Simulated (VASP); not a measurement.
# Hg (P6_3/mmc) in VASP: settings compared

Aim: see how the results for Hg move with the level of theory and the settings. Levels: PBEsol, PBE+D3(BJ), PBE. Tasks: single point.

All numbers are computed with VASP 6.6.1; they aren't measurements. Logs are shortened: lines on timing, memory, paths and dates and some standing lists are left out, and cuts for length are marked.

## Step 1: The cell of the first run

Symmetry: P6_3/mmc, No. 194, hexagonal system. The conventional cell has a = 3.462 Å, b = 3.462 Å, c = 5.488 Å, α = 90.00°, β = 90.00°, γ = 120.00°. Within 4.5 Å of Hg (site symmetry -6m2) lie 12 Hg at 3.39 to 3.46 Å.

## Step 2: Single point, PBEsol

INCAR

```
  ALGO = Normal
  EDIFF = 1E-6
  ENCUT = 500
  GGA = PS
  GGA_COMPAT = False
  ISIF = 2
  ISMEAR = 0
  LASPH = True
  LCHARG = False
  LREAL = False
  LWAVE = False
  NBANDS = 19
  NELM = 120
  PREC = Accurate
  SIGMA = 0.1
```

KPOINTS

```
k-points
0
Gamma
  6 6 4
```

POSCAR

```
Hg
1.0
    3.4618096384      0.0000000000      0.0000000000
   -1.7309048192      2.9980150899      0.0000000000
    0.0000000000      0.0000000000      5.4875482800
Hg
2
Direct
    0.6666666667      0.3333333333      0.7500000000
    0.3333333333      0.6666666667      0.2500000000
```

Potentials or basis: VASP PAW PBE potentials, release 64 (Hg).

Command:

```bash
> cat potpaw_PBE.64/Hg/POTCAR > POTCAR
> mpirun -np 1 vasp_std > vasp.out
```

OUTCAR:

```text
EDIFF = 1E-6
   ENCUT = 500
   GGA = PS
   ISIF = 2
   ISMEAR = 0
   LASPH = True
   LREAL = False
   NELM = 120
   PREC = Accurate

 ion  position               nearest neighbor table
   1  0.667  0.333  0.750-   2 3.39   2 3.39   2 3.39   2 3.39   2 3.39   2 3.39
   2  0.333  0.667  0.250-   1 3.39   1 3.39   1 3.39   1 3.39   1 3.39   1 3.39

  LATTYP: Found a hexagonal cell.
 ALAT       =     3.4618096384
 C/A-ratio  =     1.5851675433

  Lattice vectors:

 A1 = (   3.4618096384,   0.0000000000,   0.0000000000)
 A2 = (  -1.7309048192,   2.9980150899,   0.0000000000)
 A3 = (   0.0000000000,   0.0000000000,   5.4875482800)

Analysis of symmetry for initial positions (statically):
=====================================================================
 Subroutine PRICEL returns:
 Original cell was already a primitive cell.

 Routine SETGRP: Setting up the symmetry group for a
 hexagonal supercell.

 Subroutine GETGRP returns: Found 24 space group operations
 (whereof 12 operations were pure point group operations)
 out of a pool of 24 trial point group operations.

The static configuration has the point symmetry D_3d.
 The point group associated with its full space group is D_6h.

Analysis of symmetry for dynamics (positions and initial velocities):
=====================================================================
 Subroutine PRICEL returns:
 Original cell was already a primitive cell.

 Routine SETGRP: Setting up the symmetry group for a
 hexagonal supercell.

 Subroutine GETGRP returns: Found 24 space group operations
 (whereof 12 operations were pure point group operations)
 out of a pool of 24 trial point group operations.

The dynamic configuration has the point symmetry D_3d.
 The point group associated with its full space group is D_6h.

 Subroutine INISYM returns: Found 24 space group operations
 (whereof 12 operations are pure point group operations),
 and found     1 'primitive' translations

----------------------------------------------------------------------------------------

                                     Primitive cell

  volume of cell :      56.9528

  direct lattice vectors                    reciprocal lattice vectors
     3.461809638  0.000000000  0.000000000     0.288866259  0.166777012  0.000000000
[... 76 lines left out ...]
   ISPIN  =      1    spin polarized calculation?
   LNONCOLLINEAR =      F non collinear calculations
   LSORBIT =      F    spin-orbit coupling
   LASPH  =      T    aspherical Exc in radial PAW
   ENCUT  =  500.0 eV  36.75 Ry    6.06 a.u.   6.31  6.31 10.01*2*pi/ulx,y,z
   NELM   =    120;   NELMIN=  2; NELMDL= -5     # of ELM steps
   EDIFF  = 0.1E-05   stopping-criterion for ELM
   LREAL  =      F    real-space projection
   EDIFFG = 0.1E-04   stopping-criterion for IOM
   NSW    =      0    number of steps for IOM
   IBRION =     -1    ionic relax: 0-MD 1-quasi-New 2-CG
   NFREE  =      0    steps in history (QN), initial steepest desc. (CG)
   ISIF   =      2    stress and relaxation
   ISYM   =      2    0-nonsym 1-usesym 2-fastsym
   POTIM  = 0.5000    time-step for ionic-motion
   TEBEG  =    0.0;   TEEND  =   0.0 temperature during run
   PSTRESS=    0.0 pullay stress
   NELECT =      24.0000    total number of electrons
   NUPDOWN=      -1.0000    fix difference up-down
   EMIN   =  10.00;   EMAX   =-10.00  energy-range for DOS
   EFERMI =   0.00;   METHOD = LEGACY
   ISMEAR =     0;   SIGMA  =   0.10  broadening in eV -4-tet -1-fermi 0-gaus
   EFERMI_NEDOS =   21; number of points for ismear=-14 and -15
   IALGO  =     38    algorithm
   IMIX   =      4    mixing-type and parameters
     AMIX     =   0.40;   BMIX     =  1.00
     AMIX_MAG =   1.60;   BMIX_MAG =  1.00
  volume/ion in A,a.u.               =      28.48       192.17
  Fermi-wavevector in a.u.,A,eV,Ry     =   1.227364  2.319382 20.496128  1.506423
  Thomas-Fermi vector in A             =   2.362330
   LORBIT       =      0    0 simple, 1 ext, 2 COOP (PROOUT), +10 PAW based schemes
   GGA     = PS    functional components
   LHFCALC =     F    Hartree Fock is set to
   AEXX    =    0.0000 exact exchange contribution
   IVDW    =     0    specifies the selected vdW correction
   LEPSILON=     F    determine dielectric tensor
   LRPA    =     F    only Hartree local field effects (RPA)
 non-spin polarized calculation
 Gauss-broadening in eV      SIGMA  =   0.10
  energy-cutoff  :      500.00
  volume of cell :       56.95
 maximum number of plane-waves:      1461
 NGX is ok and might be reduce to    28

 number of electron      24.0000000 magnetization

 Free energy of the ion-electron system (eV)
  ---------------------------------------------------
  ext. energy  EPLUGINS =         0.00000000
  ---------------------------------------------------
  free energy    TOTEN  =        -0.98677202 eV

  energy without entropy =       -0.98516545  energy(sigma->0) =       -0.98596873

 E-fermi :   0.6407     XC(G=0): -10.0336

 val. band max:        0.5687611779   @ k =   0.3333   0.0000   0.0000
 cond. band min:       1.1140675912   @ k =   0.5000   0.0000   0.5000
 fundamental gap:      0.5453064133
 Fermi energy:         0.6407077975

 k-point     1 :       0.0000    0.0000    0.0000
  band No.  band energies     occupation
      1      -6.4677      2.00000
      2      -5.8141      2.00000
      3      -5.1511      2.00000
      4      -5.1484      2.00000
      5      -5.1484      2.00000
      6      -5.0499      2.00000
[... 439 lines left out ...]
      6      -4.9718      2.00000
[... 11 lines left out ...]
     18      11.6368      0.00000
     19      14.4936      0.00000

------------------------ aborting loop because EDIFF is reached ----------------------------------------

  FORCE on cell =-STRESS in cart. coord.  units (eV):
  Direction    XX          YY          ZZ          XY          YZ          ZX
  --------------------------------------------------------------------------------------
  -------------------------------------------------------------------------------------
  Total       -0.7660072     -0.7660072     -0.7171100      0.0000000     -0.0000000      0.0000000
  in kB      -21.5490491    -21.5490491    -20.1734897      0.0000000     -0.0000000      0.0000000
  external PRESSURE =     -21.0905293 kB  Pullay stress =       0.0000000 kB

 VOLUME and BASIS-vectors are now :
 -----------------------------------------------------------------------------
  energy-cutoff  :      500.00
  volume of cell :       56.95
      direct lattice vectors                 reciprocal lattice vectors
     3.461809638  0.000000000  0.000000000     0.288866259  0.166777012  0.000000000
    -1.730904819  2.998015090  0.000000000     0.000000000  0.333554025  0.000000000
     0.000000000  0.000000000  5.487548280     0.000000000  0.000000000  0.182230743

 POSITION                                       TOTAL-FORCE (eV/Angst)
 -----------------------------------------------------------------------------------
      1.73090      0.99934      4.11566        -0.000000     -0.000000      0.000000
     -0.00000      1.99868      1.37189         0.000000      0.000000     -0.000000
 -----------------------------------------------------------------------------------
    total drift:                               -0.000000      0.000000     -0.000000

  FREE ENERGIE OF THE ION-ELECTRON SYSTEM (eV)
  ---------------------------------------------------
  free  energy   TOTEN  =        -0.9867720192 eV

  energy  without entropy=       -0.9851654469  energy(sigma->0) =       -0.98596873
```

It took 26 s on 1 thread of Intel Xeon Platinum 8259CL at 2.50GHz (Skylake/Cascade Lake), shared host; peak memory 0.18 GiB.

Results:

| Property | Result |
| --- | --- |
| Free energy | -0.9868 eV |
| Pressure | -2.1 GPa |
| Band gap on the k mesh | zero (bands 12 and 13 overlap by 0.14 eV) |

Stress tensor (GPa, compression positive):
```
-2.15  0.00  0.00
 0.00 -2.15  0.00
 0.00  0.00 -2.02
```

Levels at points of the mesh, in eV from the Fermi level:
```
           k point  band 8  band 9  band 10  band 11  band 12  band 13  band 14  band 15  band 16  band 17
(0.00, 0.00, 0.00)   -5.61   -5.61    -5.09    -5.09    -1.09    -0.21    11.20    11.20    12.83    13.36
(0.50, 0.00, 0.00)   -5.09   -5.01    -5.00    -2.05    -1.47     2.73     3.54     4.36     6.74     7.01
(0.00, 0.00, 0.50)   -5.26   -5.25    -5.25    -5.25    -5.25     6.76     6.76    12.21    12.21    12.21
(0.50, 0.00, 0.50)   -5.07   -5.04    -5.04    -0.95    -0.95     0.47     0.47     8.63     8.63     9.48
```

Caveat: the PAW data sets were made with another functional, which shifts forces and pressure a little; spin-orbit coupling is left out, which moves the levels of the heavy elements.

## Step 3: Single point, PBE+D3(BJ)

INCAR

```
SYSTEM = Hg
  ALGO = Normal
  EDIFF = 1E-6
  ENCUT = 500
  GGA = PE
  GGA_COMPAT = .FALSE.
  ISIF = 2
  ISMEAR = 0
  IVDW = 12
  LASPH = .TRUE.
  LCHARG = .FALSE.
  LREAL = .FALSE.
  LWAVE = .FALSE.
  NBANDS = 19
  NELECT = 24.1
  NELM = 120
  PREC = Accurate
  SIGMA = 0.1
```

KPOINTS

```
k-points
0
G
  6 6 4
  0 0 0
```

POSCAR

```
Hg
1.0
    3.4618096384      0.0000000000      0.0000000000
   -1.7309048192      2.9980150899      0.0000000000
    0.0000000000      0.0000000000      5.4875482800
Hg
2
Direct
    0.7206666667      0.6563333333      1.3000000000
    0.3873333333      0.9896666667      0.8000000000
```

Potentials or basis: VASP PAW PBE potentials, release 64 (Hg).

Command:

```bash
> cat potpaw_PBE.64/Hg/POTCAR > POTCAR
> mpirun -np 1 vasp_std > vasp.out
```

OUTCAR:

```text
SYSTEM = Hg
   EDIFF = 1E-6
   ENCUT = 500
   GGA = PE
   ISIF = 2
   ISMEAR = 0
   IVDW = 12
   LASPH = .TRUE.
   LREAL = .FALSE.
   NELECT = 24.1
   NELM = 120
   PREC = Accurate
 IVDW          = 12

 ion  position               nearest neighbor table
   1  0.721  0.656  0.300-   2 3.39   2 3.39   2 3.39   2 3.39   2 3.39   2 3.39
   2  0.387  0.990  0.800-   1 3.39   1 3.39   1 3.39   1 3.39   1 3.39   1 3.39

  LATTYP: Found a hexagonal cell.
 ALAT       =     3.4618096384
 C/A-ratio  =     1.5851675433

  Lattice vectors:

 A1 = (   3.4618096384,   0.0000000000,   0.0000000000)
 A2 = (  -1.7309048192,   2.9980150899,   0.0000000000)
 A3 = (   0.0000000000,   0.0000000000,   5.4875482800)

Analysis of symmetry for initial positions (statically):
=====================================================================
 Subroutine PRICEL returns:
 Original cell was already a primitive cell.

 Routine SETGRP: Setting up the symmetry group for a
 hexagonal supercell.

 Subroutine GETGRP returns: Found 24 space group operations
 (whereof  1 operations were pure point group operations)
 out of a pool of 24 trial point group operations.

The static configuration has the point symmetry C_1 .
[... 158 lines left out ...]
  energy without entropy =       -0.20888000  energy(sigma->0) =       -0.21032542

 E-fermi :   1.3958     XC(G=0):  -9.8774

 val. band max:        1.3212334662   @ k =   0.5000   0.0000   0.5000
 cond. band min:       1.4607026955   @ k =   0.1667  -0.0000   0.0000
 fundamental gap:      0.1394692293
 Fermi energy:         1.3957723311

 k-point     1 :       0.0000    0.0000    0.0000
  band No.  band energies     occupation
      1      -6.2671      2.00000
      2      -5.6746      2.00000
      3      -5.0274      2.00000
      4      -5.0249      2.00000
      5      -5.0249      2.00000
      6      -4.9273      2.00000
[... 439 lines left out ...]
      6      -4.8453      2.00000
[... 11 lines left out ...]
     18      11.8241      0.00000
     19      14.7148      0.00000

------------------------ aborting loop because EDIFF is reached ----------------------------------------

 Edisp (eV)   -0.73635

 E8    (eV) :    -0.3349

  FORCE on cell =-STRESS in cart. coord.  units (eV):
  Direction    XX          YY          ZZ          XY          YZ          ZX
  --------------------------------------------------------------------------------------
  -------------------------------------------------------------------------------------
  Total       0.11256     0.11256     0.40431    -0.00000     0.00000     0.00000
  in kB       3.16659     3.16659    11.37395    -0.00000     0.00000     0.00000
  external pressure =        5.90 kB  Pullay stress =        0.00 kB

 VOLUME and BASIS-vectors are now :
 -----------------------------------------------------------------------------
  energy-cutoff  :      500.00
  volume of cell :       56.95
      direct lattice vectors                 reciprocal lattice vectors
     3.461809638  0.000000000  0.000000000     0.288866259  0.166777012  0.000000000
    -1.730904819  2.998015090  0.000000000     0.000000000  0.333554025  0.000000000
     0.000000000  0.000000000  5.487548280     0.000000000  0.000000000  0.182230743

 POSITION                                       TOTAL-FORCE (eV/Angst)
 -----------------------------------------------------------------------------------
      1.35876      1.96770      1.64626         0.000000     -0.000000      0.000000
     -0.37214      2.96704      4.39004        -0.000000      0.000000      0.000000
 -----------------------------------------------------------------------------------
    total drift:                               -0.000000      0.000000      0.000000

  FREE ENERGIE OF THE ION-ELECTRON SYSTEM (eV)
  ---------------------------------------------------
  free  energy   TOTEN  =        -0.9481243692 eV

  energy  without entropy=       -0.9452335434  energy(sigma->0) =       -0.94667896
```

stdout:

```text
POSCAR found type information on POSCAR Hg
 POSCAR found :  1 types and       2 ions
 scaLAPACK will be used
 LDA part: xc-table for (Slater+PW92), standard interpolation
 POSCAR, INCAR and KPOINTS ok, starting setup
 FFT: planning ... GRIDC
 FFT: planning ... GRID_SOFT
 FFT: planning ... GRID
 WAVECAR not read
 entering main loop
 the old and the new charge density differ
 old charge density:    24.00000 new   24.10000
    0.283E+00
```

It took 25 s on 1 thread of Intel Xeon Platinum 8259CL at 2.50GHz (Skylake/Cascade Lake), shared host; peak memory 0.18 GiB.

What came out:

| Item | Value |
| --- | --- |
| Free energy | -0.9481 eV |
| Dispersion energy per atom | -0.368 eV |

Levels at points of the mesh, in eV from the Fermi level:
```tsv
k point	band 9	band 10	band 11	band 12	band 13	band 14	band 15	band 16
(0.00, 0.00, 0.00)	-6.24	-5.73	-5.73	-1.68	-0.75	10.63	10.63	12.31
(0.50, 0.00, 0.00)	-5.65	-5.64	-2.63	-2.04	2.16	2.98	3.81	6.19
(0.00, 0.00, 0.50)	-5.88	-5.88	-5.85	-5.85	6.20	6.20	11.64	11.64
(0.50, 0.00, 0.50)	-5.67	-5.67	-1.52	-1.52	-0.07	-0.07	8.07	8.07
```

Caveat: the cell carries a net charge on a neutralising background, which shifts energy and pressure; the cell is charged against a uniform background, so pressure and absolute levels hang on convention; spin-orbit coupling is left out, which moves the levels of the heavy elements.

## Step 4: Single point, PBE, collinear spin

INCAR

```
ALGO = Normal
EDIFF = 1E-6
ENCUT = 500
GGA = PE
GGA_COMPAT = F
ISIF = 2
ISMEAR = 0
ISPIN = 2
LASPH = T
LCHARG = F
LORBIT = 11
LREAL = F
LWAVE = F
MAGMOM = -3 0
NBANDS = 23
NELM = 200
PREC = Accurate
SIGMA = 0.1
```

KPOINTS

```
k-points
0
Gamma
  3 3 2
```

POSCAR

```
Hg
1.0
    3.4618096384      0.0000000000      0.0000000000
   -1.7309048192      2.9980150899      0.0000000000
    0.0000000000      0.0000000000      5.4875482800
Hg
2
Direct
    0.6666666667      0.3333333333      0.7500000000
    0.3333333333      0.6666666667      0.2500000000
```

Command:

```bash
> cat potpaw_PBE.64/Hg/POTCAR > POTCAR
> mpirun -np 1 vasp_std > vasp.out
```

Wall time 33 s (1 thread of Intel Xeon Platinum 8259CL at 2.50GHz (Skylake/Cascade Lake), shared host); peak memory 0.19 GiB.

Results (log left out):

```
Free energy                                           : -0.2365 eV
Pressure                                              : 1.5 GPa
Band gap on the k mesh                                : zero (filled and empty bands overlap)
Net moment                                            : 0.00 μB per cell
Valence electrons inside the program's atomic spheres : Hg 10.43
```

Stress tensor (GPa, compression positive):
```
-0.67  0.00  0.00
 0.00 -0.67  0.00
 0.00  0.00  5.83
```

Levels at points of the mesh, in eV from the Fermi level:
Spin up:
| k point | band 9 | band 10 | band 11 | band 12 | band 13 | band 14 | band 15 | band 16 |
| --- | --- | --- | --- | --- | --- | --- | --- | --- |
| (0.00, 0.00, 0.00) | -5.67 | -5.16 | -5.16 | -1.09 | -0.13 | 11.22 | 11.22 | 12.95 |
| (0.00, 0.00, 0.50) | -5.32 | -5.32 | -5.25 | -5.25 | 6.80 | 6.80 | 12.23 | 12.23 |
Spin down:
```csv
k point,band 9,band 10,band 11,band 12,band 13,band 14,band 15,band 16
"(0.00, 0.00, 0.00)",-5.67,-5.16,-5.16,-1.09,-0.13,11.22,11.22,12.95
"(0.00, 0.00, 0.50)",-5.32,-5.32,-5.25,-5.25,6.80,6.80,12.23,12.23
```

Caveat: the k points lie up to 0.70 Å⁻¹ apart; spin-orbit coupling is left out, which moves the levels of the heavy elements.

## Step 5: Single point, PBE

INCAR

```
PREC = Accurate
ENCUT = 500
EDIFF = 1E-6
ISMEAR = 0
SIGMA = 0.1
LREAL = F
LASPH = T
NELM = 120
ALGO = Normal
ISIF = 2
LWAVE = F
LCHARG = F
GGA = PE
ISYM = 0
NBANDS = 19
GGA_COMPAT = F
```

KPOINTS

```
Automatic mesh
0
Gamma
  3 6 3
  0.25 0.25 0.25
```

POSCAR is that of step 4.

Command:

```bash
> cat potpaw_PBE.64/Hg/POTCAR > POTCAR
> mpirun -np 1 vasp_std > vasp.out
```

It took 53 s on 1 thread of Intel Xeon Platinum 8259CL at 2.50GHz (Skylake/Cascade Lake), shared host; peak memory 0.2 GiB.

The run converged, but its numbers aren't listed here, since they failed a check.

Caveat: the mesh shows a gap though the element is a metal; spin-orbit coupling is left out, which moves the levels of the heavy elements.

The gap in the log of VASP goes by the Fermi energy; the results here count the filled bands.